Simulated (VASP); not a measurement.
# Tl12F (a cell with a defect) in VASP: single point with PBE

Aim: the single point of Tl12F (a cell with a defect) with PBE.

Program: VASP 6.6.1. These are calculated values, not measurements. Logs are shortened: lines on timing, memory, paths and dates and some standing lists are left out, and cuts for length are marked.

## (1) The cell of the first run

The cell holds a defect, 13 atoms: a = 6.920 Å, b = 10.380 Å, c = 5.533 Å, α = 90.00°, β = 90.00°, γ = 120.00°.

## (2) Single point, PBE

INCAR

```
SYSTEM = Tl12F
ALGO = Normal ; EDIFF = 1E-6
ENCUT = 520 ; GGA = PE
ISIF = 2 ; ISMEAR = -1
LASPH = .TRUE. ; LCHARG = .FALSE.
LREAL = .FALSE. ; LWAVE = .FALSE.
NBANDS = 94 ; NELM = 100
PREC = Accurate ; SIGMA = 0.1
```

KPOINTS

```
k-points
0
G
  3 2 3
  0 0 0
```

POSCAR

```
Tl12F
1.0
    6.9200000000      0.0000000000      0.0000000000
   -5.1900000000      8.9893440000      0.0000000000
    0.0000000000      0.0000000000      5.5325400000
Tl F
12 1
Direct
   -0.0028775719     -0.0015875013     -0.0117574886
    0.1655038818      0.2243202771      0.4653743760
    0.0009463437      0.3225205414     -0.0330437947
    0.1869941669      0.5640878203      0.5297749711
    0.0223585984      0.6897623689     -0.0154794734
    0.1559066989      0.8848461157      0.4830518846
    0.5093838766      0.0025086172      0.0136106285
    0.6388851203      0.1999980319      0.5129071307
    0.4868686227      0.3284986570     -0.0219542529
    0.6630245455      0.5634840341      0.5298715109
    0.5000979713      0.6658340384      0.0374006972
    0.6734858527      0.8931543437      0.5108388555
    0.8431463931      0.4490635557      0.2524133552
```

Potentials or basis: VASP PAW PBE potentials, release 64 (Tl_d, F).

Launch:

```
cat potpaw_PBE.64/Tl_d/POTCAR potpaw_PBE.64/F/POTCAR > POTCAR
mpirun -np 1 vasp_std > vasp.out
```

OUTCAR:

```text
SYSTEM = Tl12F
   EDIFF = 1E-6
   ENCUT = 520
   GGA = PE
   ISIF = 2
   ISMEAR = -1
   LASPH = .TRUE.
   LREAL = .FALSE.
   NELM = 100
   PREC = Accurate

 ion  position               nearest neighbor table
   1  0.997  0.998  0.988-  12 3.28   5 3.29   2 3.33   3 3.35   6 3.37   7 3.40   9 3.41   6 3.42
                            11 3.46  12 3.48   7 3.53   2 3.53
   2  0.166  0.224  0.465-   9 3.31   1 3.33   3 3.33   3 3.35   8 3.42   9 3.43  12 3.43   4 3.47
                             6 3.49  10 3.50   1 3.53   8 3.53
   3  0.001  0.323  0.967-  13 2.62   4 3.25   8 3.32   2 3.33   9 3.33   2 3.35   1 3.35   7 3.37
                            11 3.53   9 3.59   8 3.72   5 3.74   4 3.80
   4  0.187  0.564  0.530-  13 2.57   3 3.25   5 3.29  10 3.30  11 3.31  11 3.38  12 3.39   6 3.45
                             2 3.47  10 3.62   5 3.69   8 3.79   3 3.80
   5  0.022  0.690  0.985-  13 2.62   6 3.27   6 3.28   4 3.29   1 3.29  10 3.31   7 3.31  11 3.45
                            11 3.51   4 3.69  10 3.71   9 3.73   3 3.74
   6  0.156  0.885  0.483-   5 3.27   5 3.28   8 3.31   7 3.35   1 3.37  10 3.38  12 3.39   1 3.42
                             4 3.45   2 3.49  12 3.54   7 3.62
   7  0.509  0.003  0.014-   8 3.29   8 3.29   5 3.31   6 3.35   3 3.37  12 3.38   1 3.40  12 3.41
                            11 3.47   9 3.47   1 3.53   6 3.62
   8  0.639  0.200  0.513-  13 2.67   7 3.29   7 3.29   9 3.30  12 3.31   6 3.31   3 3.32   2 3.42
                             2 3.53   9 3.61  10 3.69   3 3.72   4 3.79
   9  0.487  0.328  0.978-  13 2.62  10 3.26   8 3.30   2 3.31   3 3.33   1 3.41   2 3.43   7 3.47
                            11 3.47   3 3.59   8 3.61  10 3.71   5 3.73
  10  0.663  0.563  0.530-  13 2.61   9 3.26   4 3.30   5 3.31  11 3.32   6 3.38  12 3.39  11 3.39
                             2 3.50   4 3.62   8 3.69   5 3.71   9 3.71
  11  0.500  0.666  0.037-   4 3.31  10 3.32  12 3.32   4 3.38  10 3.39   5 3.45   1 3.46   7 3.47
                             9 3.47   5 3.51   3 3.53  12 3.56
  12  0.673  0.893  0.511-   1 3.28   8 3.31  11 3.32   7 3.38   6 3.39  10 3.39   4 3.39   7 3.41
                             2 3.43   1 3.48   6 3.54  11 3.56
  13  0.843  0.449  0.252-   4 2.57  10 2.61   3 2.62   9 2.62   5 2.62   8 2.67

  LATTYP: Found a simple monoclinic cell.
 ALAT       =     6.9200000000
 B/A-ratio  =     0.7995000000
 C/A-ratio  =     1.3228756993
 COS(beta)  =    -0.1889822302

  Lattice vectors:

 A1 = (   6.9200000000,   0.0000000000,   0.0000000000)
 A2 = (   0.0000000000,   0.0000000000,   5.5325400000)
 A3 = (  -1.7300000000,  -8.9893440000,   0.0000000000)

Analysis of symmetry for initial positions (statically):
=====================================================================
 Subroutine PRICEL returns:
 Original cell was already a primitive cell.

 Routine SETGRP: Setting up the symmetry group for a
 simple monoclinic supercell.

 Subroutine GETGRP returns: Found  1 space group operations
 (whereof  1 operations were pure point group operations)
 out of a pool of  4 trial point group operations.

The static configuration has the point symmetry C_1 .

Analysis of symmetry for dynamics (positions and initial velocities):
=====================================================================
 Subroutine PRICEL returns:
 Original cell was already a primitive cell.

 Routine SETGRP: Setting up the symmetry group for a
 simple monoclinic supercell.

 Subroutine GETGRP returns: Found  1 space group operations
 (whereof  1 operations were pure point group operations)
 out of a pool of  4 trial point group operations.

The dynamic configuration has the point symmetry C_1 .

 Subroutine INISYM returns: Found  1 space group operations
 (whereof  1 operations are pure point group operations),
 and found     1 'primitive' translations

----------------------------------------------------------------------------------------

                                     Primitive cell

  volume of cell :     344.1586

  direct lattice vectors                    reciprocal lattice vectors
     6.920000000  0.000000000  0.000000000     0.144508671  0.083432117  0.000000000
    -5.190000000  8.989344000  0.000000000     0.000000000  0.111242823  0.000000000
[... 72 lines left out ...]
|     Results are often still useful ...                                      |
|                                                                             |
 -----------------------------------------------------------------------------

 Subroutine IBZKPT returns following result:
 ===========================================

 Found     10 irreducible k-points:

 Following reciprocal coordinates:
            Coordinates               Weight
  0.000000  0.000000  0.000000      1.000000
  0.333333  0.000000  0.000000      2.000000
  0.000000  0.500000  0.000000      1.000000
  0.333333  0.500000  0.000000      2.000000
  0.000000  0.000000  0.333333      2.000000
  0.333333  0.000000  0.333333      2.000000
 -0.333333  0.000000  0.333333      2.000000
  0.000000  0.500000  0.333333      2.000000
  0.333333  0.500000  0.333333      2.000000
 -0.333333  0.500000  0.333333      2.000000
   k-points           NKPTS =     10   k-points in BZ     NKDIM =     10   number of bands    NBANDS=     94
   number of dos      NEDOS =    301   number of ions     NIONS =     13
   total plane-waves  NPLWV = 181440
   dimension x,y,z NGX =    54 NGY =   80 NGZ =   42
   dimension x,y,z NGXF=   108 NGYF=  160 NGZF=   84
   ions per type =              12   1
   NGX,Y,Z   is equivalent  to a cutoff of  12.97, 12.81, 12.62 a.u.
   NGXF,Y,Z  is equivalent  to a cutoff of  25.95, 25.63, 25.24 a.u.
 SYSTEM =  Tl12F
   PREC   = accura    normal or accurate (medium, high low for compatibility)
   ISTART =      0    job   : 0-new  1-cont  2-samecut
   ICHARG =      2    charge: 1-file 2-atom 10-const
   ISPIN  =      1    spin polarized calculation?
   LNONCOLLINEAR =      F non collinear calculations
   LSORBIT =      F    spin-orbit coupling
   LASPH  =      T    aspherical Exc in radial PAW
   ENCUT  =  520.0 eV  38.22 Ry    6.18 a.u.  12.87 19.30 10.29*2*pi/ulx,y,z
   NELM   =    100;   NELMIN=  2; NELMDL= -5     # of ELM steps
   EDIFF  = 0.1E-05   stopping-criterion for ELM
   LREAL  =      F    real-space projection
   EDIFFG = 0.1E-04   stopping-criterion for IOM
   NSW    =      0    number of steps for IOM
   IBRION =     -1    ionic relax: 0-MD 1-quasi-New 2-CG
   NFREE  =      0    steps in history (QN), initial steepest desc. (CG)
   ISIF   =      2    stress and relaxation
   ISYM   =      2    0-nonsym 1-usesym 2-fastsym
   POTIM  = 0.5000    time-step for ionic-motion
   TEBEG  =    0.0;   TEEND  =   0.0 temperature during run
   PSTRESS=    0.0 pullay stress
   NELECT =     163.0000    total number of electrons
   NUPDOWN=      -1.0000    fix difference up-down
   EMIN   =  10.00;   EMAX   =-10.00  energy-range for DOS
   EFERMI =   0.00;   METHOD = LEGACY
   ISMEAR =    -1;   SIGMA  =   0.10  broadening in eV -4-tet -1-fermi 0-gaus
   EFERMI_NEDOS =   21; number of points for ismear=-14 and -15
   IALGO  =     38    algorithm
   IMIX   =      4    mixing-type and parameters
     AMIX     =   0.40;   BMIX     =  1.00
     AMIX_MAG =   1.60;   BMIX_MAG =  1.00
  volume/ion in A,a.u.               =      26.47       178.65
  Fermi-wavevector in a.u.,A,eV,Ry     =   1.276099  2.411478 22.156128  1.628429
  Thomas-Fermi vector in A             =   2.408774
   LORBIT       =      0    0 simple, 1 ext, 2 COOP (PROOUT), +10 PAW based schemes
   GGA     = PE    functional components
   LHFCALC =     F    Hartree Fock is set to
   AEXX    =    0.0000 exact exchange contribution
   IVDW    =     0    specifies the selected vdW correction
   LEPSILON=     F    determine dielectric tensor
   LRPA    =     F    only Hartree local field effects (RPA)
 non-spin polarized calculation
  energy-cutoff  :      520.00
  volume of cell :      344.16
 maximum number of plane-waves:      9300
 NGX is ok and might be reduce to    54

 number of electron     162.9999996 magnetization

 Free energy of the ion-electron system (eV)
  ---------------------------------------------------
  ext. energy  EPLUGINS =         0.00000000
  ---------------------------------------------------
  free energy    TOTEN  =       -30.58745231 eV

  energy without entropy =      -30.39507398  energy(sigma->0) =      -30.49126315

 E-fermi :   6.7238     XC(G=0): -10.2953

 val. band max:        6.6652243567   @ k =  -0.3333   0.5000   0.3333
 cond. band min:       6.8000408959   @ k =   0.3333   0.0000   0.3333
 fundamental gap:      0.1348165391
 Fermi energy:         6.7237548678

 k-point     1 :       0.0000    0.0000    0.0000
  band No.  band energies     occupation
      1     -16.8999      2.00000
      2      -5.2685      2.00000
      3      -5.2350      2.00000
      4      -5.1818      2.00000
      5      -5.1698      2.00000
      6      -5.1577      2.00000
[... 949 lines left out ...]
     92      10.1400      0.00000
     93      10.2744      0.00000
 [bands above 93 left out]

------------------------ aborting loop because EDIFF is reached ----------------------------------------

  FORCE on cell =-STRESS in cart. coord.  units (eV):
  Direction    XX          YY          ZZ          XY          YZ          ZX
  --------------------------------------------------------------------------------------
  -------------------------------------------------------------------------------------
  Total       11.6958635     10.5701633      8.9425060      0.4151582      0.1920884      0.1091642
  in kB       54.4482865     49.2077630     41.6304558      1.9327049      0.8942377      0.5081969
  external PRESSURE =      48.4288351 kB  Pullay stress =       0.0000000 kB

 VOLUME and BASIS-vectors are now :
 -----------------------------------------------------------------------------
  energy-cutoff  :      520.00
  volume of cell :      344.16
      direct lattice vectors                 reciprocal lattice vectors
     6.920000000  0.000000000  0.000000000     0.144508671  0.083432117  0.000000000
    -5.190000000  8.989344000  0.000000000     0.000000000  0.111242823  0.000000000
     0.000000000  0.000000000  5.532540000     0.000000000  0.000000000  0.180748806

 POSITION                                       TOTAL-FORCE (eV/Angst)
 -----------------------------------------------------------------------------------
      1.71833      8.97507      5.46749        -0.008481     -0.007181     -0.010574
     -0.01894      2.01649      2.57470         0.003212      0.007989     -0.002604
     -1.66733      2.89925      5.34972        -0.013162     -0.004774     -0.017850
     -1.63362      5.07078      2.93100        -0.000519      0.007173      0.023157
     -3.42515      6.20051      5.44690        -0.001806      0.009207     -0.016029
     -3.51348      7.95419      2.67250        -0.003637     -0.012034      0.000715
      3.51192      0.02255      0.07530         0.003368      0.007215     -0.002983
      3.38310      1.79785      2.83768         0.000971      0.015307     -0.003582
      1.66422      2.95299      5.41108         0.002768      0.002982     -0.013404
      1.66365      5.06535      2.93154         0.002481      0.009352      0.027404
      0.00500      5.98541      0.20692        -0.003263     -0.009515      0.003881
      0.02505      8.02887      2.82624         0.007168      0.012309      0.009112
      3.50393      4.03679      1.39649         0.010902     -0.038031      0.002757
 -----------------------------------------------------------------------------------
    total drift:                                0.000059     -0.000688      0.000213

  FREE ENERGIE OF THE ION-ELECTRON SYSTEM (eV)
  ---------------------------------------------------
  free  energy   TOTEN  =       -30.5874523065 eV

  energy  without entropy=      -30.3950739845  energy(sigma->0) =      -30.49126315
```

Run time: 7.9 min. Hardware: 1 thread of Intel Xeon (Emerald Rapids), shared host; peak memory 0.57 GiB.

Results:

```
Free energy            : -30.5875 eV
Pressure               : 4.8 GPa
Largest force          : 0.040 eV/Å
Band gap on the k mesh : zero (an odd number of electrons rules out a gap without spin polarisation)
```

Forces on the atoms (eV/Å):
```
Tl  -0.008 -0.007 -0.011
Tl   0.003  0.008 -0.003
Tl  -0.013 -0.005 -0.018
Tl  -0.001  0.007  0.023
Tl  -0.002  0.009 -0.016
Tl  -0.004 -0.012  0.001
Tl   0.003  0.007 -0.003
Tl   0.001  0.015 -0.004
Tl   0.003  0.003 -0.013
Tl   0.002  0.009  0.027
Tl  -0.003 -0.010  0.004
Tl   0.007  0.012  0.009
F    0.011 -0.038  0.003
```

Caveat: the k points lie up to 0.38 Å⁻¹ apart, too coarse for converged energies and pressures of a metal; spin-orbit coupling is left out, which moves the levels of the heavy elements.

The gap in the log of VASP goes by the Fermi energy; the results here count the filled bands.